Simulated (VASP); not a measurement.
# B16P16H (a cell with a defect) in VASP: further runs

Runs on B16P16H (a cell with a defect). Level: PBE. Tasks: single point.

Program: VASP 6.6.1. These are calculated values, not measurements. Logs are shortened: lines on timing, memory, paths and dates and some standing lists are left out, and cuts for length are marked.

## (1) The cell of the first run

The cell holds a defect, 33 atoms: a = 7.878 Å, b = 7.878 Å, c = 7.878 Å, α = 109.47°, β = 109.47°, γ = 109.47°.

## (2) Single point, PBE

The input, INCAR:

```
SYSTEM = B16P16H
PREC = Accurate ; ENCUT = 420
EDIFF = 1E-6 ; ISMEAR = -1
SIGMA = 0.01 ; LREAL = Auto
LASPH = .TRUE. ; NELM = 120
ALGO = Normal ; ISIF = 2
LWAVE = .FALSE. ; LCHARG = .FALSE.
GGA = PE ; NELECT = 128.0
NBANDS = 86 ; GGA_COMPAT = .FALSE.
```

The input, KPOINTS:

```
Automatic mesh
0
G
  1 1 1
  0 0 0
```

The input, POSCAR:

```
B16P16H
1.0
   -4.5480984000      4.5480984000     -4.5480984000
    4.5480984000      4.5480984000      4.5480984000
    4.5480984000     -4.5480984000     -4.5480984000
B P H
16 16 1
Direct
    0.0013603517      0.0006343706      0.0004507194
   -0.0015175911      0.2498054596      0.7505833362
   -0.0014782839      0.5003967468      0.5000107574
    0.0013316668      0.7502738189      0.2508056029
    0.2483675413      0.0001215512      0.7498810180
    0.2576961587      0.2510502830      0.5012705776
    0.2483687809      0.4996594953      0.2503293609
    0.3218270103      0.7502808673      0.0004920116
    0.4989651504      0.0008585951      0.5009336066
    0.4989577592      0.2507341185      0.2510632798
    0.5022385060      0.4947388005      0.0004862330
    0.5022477361      0.7502525644      0.7449574275
    0.7577913879      0.0058041101      0.2559903552
    0.7569049770      0.2495030780      0.0004854649
    0.7509584443      0.4998892808      0.7500911493
    0.7568724695      0.7502631135      0.4996653703
   -0.0031273739      0.0009962125      0.7511167902
    0.0058038155      0.2554479028      0.5056629450
   -0.0030953805      0.5009517626      0.2512318435
   -0.0231616166      0.7502472449      0.0004490818
    0.2462056648     -0.0004218206      0.5005418634
    0.2462061292      0.2503302026      0.2498164398
    0.2440104502      0.4907138159      0.0004640254
    0.2440385275      0.7502450219      0.7409489174
    0.5035972503      0.0098067492      0.2600302722
    0.5005919207      0.2450483964      0.0004562690
    0.4954238611      0.5007873572      0.7510305542
    0.5005838234      0.7502614961      0.4952783169
    0.7448968190     -0.0002788670      0.0004668442
    0.7461411354      0.2501761377      0.7497426925
    0.7461499278      0.4995268895      0.5004066212
    0.7448724929      0.7502586364      0.2499349457
    0.4780661945      0.7502412442      0.0004029645
```

Potentials or basis: VASP PAW PBE potentials, release 64 (B, P, H).

On the command line:

```
cat potpaw_PBE.64/B/POTCAR potpaw_PBE.64/P/POTCAR potpaw_PBE.64/H/POTCAR > POTCAR
mpirun -np 1 vasp_gam > vasp.out
```

OUTCAR:

```text
SYSTEM = B16P16H
   PREC = Accurate
   ENCUT = 420
   EDIFF = 1E-6
   ISMEAR = -1
   LREAL = Auto
   LASPH = .TRUE.
   NELM = 120
   ISIF = 2
   GGA = PE
   NELECT = 128.0

 ion  position               nearest neighbor table
   1  0.001  0.001  0.000-  20 1.92  17 1.95  22 1.95  29 2.02
   2  0.998  0.250  0.751-  23 1.93  17 1.96  18 1.96  30 1.99
   3  0.999  0.500  0.500-  24 1.93  19 1.96  18 1.96  31 1.99
   4  0.001  0.750  0.251-  20 1.92  21 1.95  19 1.95  32 2.02
   5  0.248  0.000  0.750-  24 1.93  21 1.96  26 1.96  17 1.99
   6  0.258  0.251  0.501-  27 1.94  22 1.95  21 1.95  18 2.01
[... 11 lines left out ...]
  18  0.006  0.255  0.506-  13 1.96   2 1.96   3 1.96   6 2.01
  19  0.997  0.501  0.251-  14 1.95   4 1.95   3 1.96   7 1.99
  20  0.977  0.750  0.000-   4 1.92  15 1.92   1 1.92
  21  0.246  1.000  0.501-   6 1.95   4 1.95   5 1.96   9 1.99
  22  0.246  0.250  0.250-   6 1.95   1 1.95   7 1.96  10 1.99
  23  0.244  0.491  0.000-   8 1.93   7 1.93   2 1.93  11 2.02
  24  0.244  0.750  0.741-   8 1.93   3 1.93   5 1.93  12 2.02
  25  0.504  0.010  0.260-   8 1.93   9 1.93  10 1.93  13 2.02
  26  0.501  0.245  0.000-  11 1.96   5 1.96  10 1.96  14 2.01
  27  0.495  0.501  0.751-   6 1.94  11 1.96  12 1.96  15 2.02
  28  0.501  0.750  0.495-  12 1.96   9 1.96   7 1.96  16 2.01
  29  0.745  1.000  0.000-  14 1.94  13 1.96  12 1.96   1 2.02
  30  0.746  0.250  0.750-  14 1.95  15 1.95   9 1.96   2 1.99
  31  0.746  0.500  0.500-  16 1.95  15 1.95  10 1.96   3 1.99
  32  0.745  0.750  0.250-  16 1.94  11 1.96  13 1.97   4 2.02
  33  0.478  0.750  0.000-   8 1.23

  LATTYP: Found a body centered cubic cell.
 ALAT       =     9.0961968000

  Lattice vectors:

 A1 = (  -4.5480984000,   4.5480984000,  -4.5480984000)
 A2 = (   4.5480984000,   4.5480984000,   4.5480984000)
 A3 = (   4.5480984000,  -4.5480984000,  -4.5480984000)

Analysis of symmetry for initial positions (statically):
=====================================================================
 Subroutine PRICEL returns:
 Original cell was already a primitive cell.

 Routine SETGRP: Setting up the symmetry group for a
 body centered cubic supercell.

 Subroutine GETGRP returns: Found  1 space group operations
 (whereof  1 operations were pure point group operations)
 out of a pool of 48 trial point group operations.

The static configuration has the point symmetry C_1 .

Analysis of symmetry for dynamics (positions and initial velocities):
=====================================================================
 Subroutine PRICEL returns:
 Original cell was already a primitive cell.

 Routine SETGRP: Setting up the symmetry group for a
 body centered cubic supercell.

 Subroutine GETGRP returns: Found  1 space group operations
 (whereof  1 operations were pure point group operations)
 out of a pool of 48 trial point group operations.

The dynamic configuration has the point symmetry C_1 .

 Subroutine INISYM returns: Found  1 space group operations
 (whereof  1 operations are pure point group operations),
 and found     1 'primitive' translations

----------------------------------------------------------------------------------------

                                     Primitive cell

  volume of cell :     376.3133

  direct lattice vectors                    reciprocal lattice vectors
    -4.548098400  4.548098400 -4.548098400     0.000000000  0.109936056 -0.109936056
     4.548098400  4.548098400  4.548098400     0.109936056  0.109936056  0.000000000
     4.548098400 -4.548098400 -4.548098400     0.109936056  0.000000000 -0.109936056

  length of vectors
     7.877537507  7.877537507  7.877537507     0.155473061  0.155473061  0.155473061

  position of ions in fractional coordinates (direct lattice)
     0.001360352  0.000634371  0.000450719
     0.998482409  0.249805460  0.750583336
     0.998521716  0.500396747  0.500010757
     0.001331667  0.750273819  0.250805603
     0.248367541  0.000121551  0.749881018
     0.257696159  0.251050283  0.501270578
[... 25 lines left out ...]
     0.744872493  0.750258636  0.249934946
     0.478066195  0.750241244  0.000402964

  ion indices of the primitive-cell ions
   primitive index   ion index
                 1           1
                 2           2
                 3           3
                 4           4
                 5           5
                 6           6
[... 25 lines left out ...]
                32          32
                33          33

----------------------------------------------------------------------------------------

 KPOINTS: Automatic mesh

Automatic generation of k-mesh.
 Grid dimensions read from file:
 generate k-points for:    1    1    1

 Generating k-lattice:

  Cartesian coordinates                     Fractional coordinates (reciprocal lattice)
     0.000000000  0.109936056 -0.109936056     1.000000000  0.000000000  0.000000000
     0.109936056  0.109936056  0.000000000     0.000000000  1.000000000  0.000000000
     0.109936056  0.000000000 -0.109936056     0.000000000  0.000000000  1.000000000

  Length of vectors
     0.155473061  0.155473061  0.155473061

  Shift w.r.t. Gamma in fractional coordinates (k-lattice)
     0.000000000  0.000000000  0.000000000

 Subroutine IBZKPT returns following result:
 ===========================================

 Found      1 irreducible k-points:

 Following reciprocal coordinates:
            Coordinates               Weight
  0.000000  0.000000  0.000000      1.000000
   k-points           NKPTS =      1   k-points in BZ     NKDIM =      1   number of bands    NBANDS=     86
   number of dos      NEDOS =    301   number of ions     NIONS =     33
   total plane-waves  NPLWV = 157464
   dimension x,y,z NGX =    54 NGY =   54 NGZ =   54
   dimension x,y,z NGXF=   108 NGYF=  108 NGZF=  108
   ions per type =              16  16   1
   NGX,Y,Z   is equivalent  to a cutoff of  11.40, 11.40, 11.40 a.u.
   NGXF,Y,Z  is equivalent  to a cutoff of  22.79, 22.79, 22.79 a.u.
 SYSTEM =  B16P16H
   PREC   = accura    normal or accurate (medium, high low for compatibility)
   ISTART =      0    job   : 0-new  1-cont  2-samecut
   ICHARG =      2    charge: 1-file 2-atom 10-const
   ISPIN  =      1    spin polarized calculation?
   LNONCOLLINEAR =      F non collinear calculations
   LSORBIT =      F    spin-orbit coupling
   LASPH  =      T    aspherical Exc in radial PAW
   ENCUT  =  420.0 eV  30.87 Ry    5.56 a.u.  13.16 13.16 13.16*2*pi/ulx,y,z
   NELM   =    120;   NELMIN=  2; NELMDL= -5     # of ELM steps
   EDIFF  = 0.1E-05   stopping-criterion for ELM
   LREAL  =      T    real-space projection
   EDIFFG = 0.1E-04   stopping-criterion for IOM
   NSW    =      0    number of steps for IOM
   IBRION =     -1    ionic relax: 0-MD 1-quasi-New 2-CG
   NFREE  =      0    steps in history (QN), initial steepest desc. (CG)
   ISIF   =      2    stress and relaxation
   ISYM   =      2    0-nonsym 1-usesym 2-fastsym
   POTIM  = 0.5000    time-step for ionic-motion
   TEBEG  =    0.0;   TEEND  =   0.0 temperature during run
   PSTRESS=    0.0 pullay stress
   NELECT =     128.0000    total number of electrons
   NUPDOWN=      -1.0000    fix difference up-down
   EMIN   =  10.00;   EMAX   =-10.00  energy-range for DOS
   EFERMI =   0.00;   METHOD = LEGACY
   ISMEAR =    -1;   SIGMA  =   0.01  broadening in eV -4-tet -1-fermi 0-gaus
   EFERMI_NEDOS =   21; number of points for ismear=-14 and -15
   IALGO  =     38    algorithm
   IMIX   =      4    mixing-type and parameters
     AMIX     =   0.40;   BMIX     =  1.00
     AMIX_MAG =   1.60;   BMIX_MAG =  1.00
  volume/ion in A,a.u.               =      11.40        76.95
  Fermi-wavevector in a.u.,A,eV,Ry     =   1.142777  2.159536 17.768395  1.305940
  Thomas-Fermi vector in A             =   2.279474
   LORBIT       =      0    0 simple, 1 ext, 2 COOP (PROOUT), +10 PAW based schemes
   GGA     = PE    functional components
   LHFCALC =     F    Hartree Fock is set to
   AEXX    =    0.0000 exact exchange contribution
   IVDW    =     0    specifies the selected vdW correction
   LEPSILON=     F    determine dielectric tensor
   LRPA    =     F    only Hartree local field effects (RPA)
 non-spin polarized calculation
  energy-cutoff  :      420.00
  volume of cell :      376.31
 maximum number of plane-waves:      3698
 NGX is ok and might be reduce to    54
   NGX = 27   NGY = 27   NGZ = 27

 number of electron     127.9999995 magnetization

 Free energy of the ion-electron system (eV)
  ---------------------------------------------------
  ext. energy  EPLUGINS =         0.00000000
  ---------------------------------------------------
  free energy    TOTEN  =      -211.22563405 eV

  energy without entropy =     -211.22563405  energy(sigma->0) =     -211.22563405

 E-fermi :   7.4625     XC(G=0): -10.8669

 val. band max:        7.1548517068   @ k =   0.0000   0.0000   0.0000
 cond. band min:       8.1865331781   @ k =   0.0000   0.0000   0.0000
 fundamental gap:      1.0316814713
 Fermi energy:         7.4624689209

 k-point     1 :       0.0000    0.0000    0.0000
  band No.  band energies     occupation
      1      -8.0849      2.00000
      2      -5.6649      2.00000
      3      -5.4027      2.00000
      4      -5.3155      2.00000
      5      -5.3153      2.00000
      6      -5.2896      2.00000
[... 68 lines left out ...]
     75      11.0383      0.00000
     76      11.0389      0.00000
 [bands above 76 left out]

------------------------ aborting loop because EDIFF is reached ----------------------------------------

  FORCE on cell =-STRESS in cart. coord.  units (eV):
  Direction    XX          YY          ZZ          XY          YZ          ZX
  --------------------------------------------------------------------------------------
  -------------------------------------------------------------------------------------
  Total       -3.3039665     -3.2946166     -3.2994653      2.8681657      2.8737571     -2.9018547
  in kB      -14.0668439    -14.0270363    -14.0476800     12.2113950     12.2352004    -12.3548279
  external PRESSURE =     -14.0471867 kB  Pullay stress =       0.0000000 kB

 VOLUME and BASIS-vectors are now :
 -----------------------------------------------------------------------------
  energy-cutoff  :      420.00
  volume of cell :      376.31
      direct lattice vectors                 reciprocal lattice vectors
    -4.548098400  4.548098400 -4.548098400     0.000000000  0.109936056 -0.109936056
     4.548098400  4.548098400  4.548098400     0.109936056  0.109936056  0.000000000
     4.548098400 -4.548098400 -4.548098400     0.109936056  0.000000000 -0.109936056

 POSITION                                       TOTAL-FORCE (eV/Angst)
 -----------------------------------------------------------------------------------
     -0.00125      0.00702     -0.00535         0.003058     -0.009334      0.001320
      0.00867      2.26361     -6.81878        -0.003297     -0.000714     -0.002470
      0.00858      4.54313     -4.53962        -0.000342     -0.001563      0.000601
      4.54695      2.27769      2.26557         0.003686     -0.005396      0.004305
      2.28149     -2.28038     -4.53958        -0.002461      0.001296      0.000248
      2.24960      0.03400     -2.31005         0.004014     -0.004195      0.001982
[... 25 lines left out ...]
      1.16123      5.66327     -1.11223        -0.006413      0.008436      0.005396
      1.23971      5.58463      1.23605        -0.013729      0.014747     -0.016985
 -----------------------------------------------------------------------------------
    total drift:                                0.001259     -0.000808     -0.002098

  FREE ENERGIE OF THE ION-ELECTRON SYSTEM (eV)
  ---------------------------------------------------
  free  energy   TOTEN  =      -211.2256340538 eV

  energy  without entropy=     -211.2256340538  energy(sigma->0) =     -211.22563405
```

Wall time 85 s (1 thread of AMD EPYC 7R13, shared host); peak memory 0.34 GiB.

What came out:

- Free energy: -211.2256 eV
- Largest force: 0.026 eV/Å

Forces in eV/Å, atoms in the order of the input:
```
B    0.003 -0.009  0.001
B   -0.003 -0.001 -0.002
B    0.000 -0.002  0.001
B    0.004 -0.005  0.004
B   -0.002  0.001  0.000
B    0.004 -0.004  0.002
B    0.002 -0.001 -0.003
B    0.011 -0.014  0.011
B    0.001 -0.001 -0.003
B   -0.002  0.001 -0.002
B   -0.002 -0.003 -0.001
B   -0.001  0.002  0.003
B    0.001 -0.002 -0.002
B    0.001 -0.006  0.000
B    0.007 -0.004  0.001
B    0.002 -0.003  0.001
P    0.001 -0.001 -0.005
P    0.005  0.005 -0.003
P    0.000  0.006  0.005
P    0.006 -0.003  0.006
P   -0.005  0.001  0.003
P   -0.007  0.000  0.001
P   -0.001  0.002 -0.001
P    0.000  0.003  0.003
P    0.001  0.003  0.003
P   -0.001 -0.005 -0.006
P    0.005  0.009 -0.004
P   -0.006  0.004  0.003
P   -0.005 -0.004 -0.005
P    0.003  0.007  0.004
P    0.001  0.000 -0.004
P   -0.006  0.008  0.005
H   -0.014  0.015 -0.017
```

Caveat: the k points lie up to 0.98 Å⁻¹ apart; the cell carries a net charge on a neutralising background, which shifts energy and pressure; the cell is charged against a uniform background, so pressure and absolute levels hang on convention.

[end of part 1 of 2]
